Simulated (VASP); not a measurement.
Wanted: the native input for a VASP 6.6.1 run.

* Task: single point
* Functional: PBEsol
* Potentials or basis: VASP PAW PBE potentials, release 64 (Cs_sv, Br)
* Cutoff: 500 eV
* k mesh: 6 × 6 × 6
* Occupations: gaussian, width 0.01 eV
* Spin: no spin polarisation
* Dipole correction: no
* Further INCAR settings: ALGO = Normal; EDIFF = 1e-06; NBANDS = 15

The structure of CsBr lies in POSCAR:

```
CsBr
1.0
    3.6283756840      0.0000000000      0.0000000000
    0.0000000000      3.6283756840      0.0000000000
    0.0000000000      0.0000000000      3.6283756840
Cs Br
1 1
Direct
    0.0000000000      0.0000000000      0.0000000000
    0.5000000000      0.5000000000      0.5000000000
```

These files were run (other wordings do the same):

INCAR

```
PREC = Accurate
ENCUT = 500
EDIFF = 1E-6
ISMEAR = 0
SIGMA = 0.01
LREAL = F
LASPH = T
NELM = 120
ALGO = Normal
ISIF = 2
LWAVE = F
LCHARG = F
GGA = PS
NBANDS = 15
GGA_COMPAT = F
```

KPOINTS

```
Automatic mesh
0
Gamma
  6 6 6
```

Potentials or basis: VASP PAW PBE potentials, release 64 (Cs_sv, Br).

Run with:

```console
$ cat potpaw_PBE.64/Cs_sv/POTCAR potpaw_PBE.64/Br/POTCAR > POTCAR
$ mpirun -np 1 vasp_std > vasp.out
```

Results of the run:

- Pressure: 25.7 GPa
- Band gap on the k mesh: 3.06 eV

Caveat: the cell stands under pressure; the PAW data sets were made with another functional, which shifts forces and pressure a little; spin-orbit coupling is left out, which moves the levels of the heavy elements.

Run time: 15 s on 1 thread of AMD EPYC 7R13 (shared host), peak memory 0.13 GiB.
